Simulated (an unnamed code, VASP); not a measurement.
# One calculation of Sn2F, two programs

The input INCAR:

```
PREC = Accurate
ENCUT = 600
EDIFF = 1E-6
ISMEAR = 0
SIGMA = 0.1
LREAL = F
LASPH = T
NELM = 60
ALGO = Normal
ISIF = 3
LWAVE = F
LCHARG = F
GGA = PE
IBRION = 2
NSW = 90
EDIFFG = -0.04
```

The input KPOINTS:

```
regular mesh
0
Gamma
  4 4 4
```

File POSCAR:

```
Sn2F
1.0
    5.1948087023      0.0000000000      0.0000000000
    0.0000000000      5.1948087023      0.0000000000
    0.0000000000      0.0000000000      5.1948087023
Sn F
4 2
Direct
    0.2500000000      0.2500000000      0.2500000000
    0.2500000000      0.7500000000      0.7500000000
    0.7500000000      0.7500000000      0.2500000000
    0.7500000000      0.2500000000      0.7500000000
    0.0000000000      0.0000000000      0.0000000000
    0.5000000000      0.5000000000      0.5000000000
```

Input for the unnamed code:

```yaml
crystal:
  lattice:
    - [5.1948087023, 0.0, 0.0]
    - [0.0, 5.1948087023, 0.0]
    - [0.0, 0.0, 5.1948087023]
  atoms:
    - { symbol: Sn, position: [0.25, 0.25, 0.25] }
    - { symbol: Sn, position: [0.25, 0.75, 0.75] }
    - { symbol: Sn, position: [0.75, 0.75, 0.25] }
    - { symbol: Sn, position: [0.75, 0.25, 0.75] }
    - { symbol: F, position: [0.0, 0.0, 0.0] }
    - { symbol: F, position: [0.5, 0.5, 0.5] }
basis:
  ecutwfc: 420
kpoints:
  mp_grid: { grid: [4, 4, 4] }
hamiltonian:
  xc: pbe
scf:
  occupations: { method: gaussian, width: 0.1 }
  lower_state_search: "off"
output:
  forces: true
  stress: true
  eigenvalues: true
relax:
  adjacent_minimum: "off"
  f_tol: 0.04
  max_steps: 70
  cell: { stress_tol: 0.4 }
```

Alike in both runs: task relaxation of cell and atoms; functional PBE; k mesh 4 × 4 × 4; occupations gaussian, width 0.1 eV; no spin polarisation.

|  | VASP | unnamed code |
| --- | --- | --- |
| version | VASP 6.6.1 | unnamed code |
| potentials or method | VASP PAW PBE potentials, release 64 (Sn_d, F) | scalar-relativistic, plane waves, PAW |
| plane-wave cutoff (eV) | 600 | 420 |
| valence electrons in the cell | 70 | 70 |

VASP gave:

- gap on the k mesh at the Fermi level, each at its own relaxed structure (eV): none
- relaxed volume (Å³/atom): 26.75
- relaxed length of the cell vector where the two differ most in proportion (Å): 5.434

Problem. Estimate the unnamed code's values.

Solution. gap on the k mesh at the Fermi level, each at its own relaxed structure (eV): none; relaxed volume (Å³/atom): 26.56; relaxed length of the cell vector where the two differ most in proportion (Å): 5.421.

A gap of «none» marks a metal or a gap that the smearing closes.

Run times:

- unnamed code: 9.6 s of wall time on 1 thread of an Intel Xeon 6975P-C (Granite Rapids), started by `dft run input.yaml --threads 1 --pin off --max-ram 2560MiB --backend cpu --events-out ev --progress --plain --runs-dir out`.

Each time is that of a single run on a shared host, so it is rough. The unnamed code's time covers its whole relaxation, of 4 steps. The unnamed code was a development build.
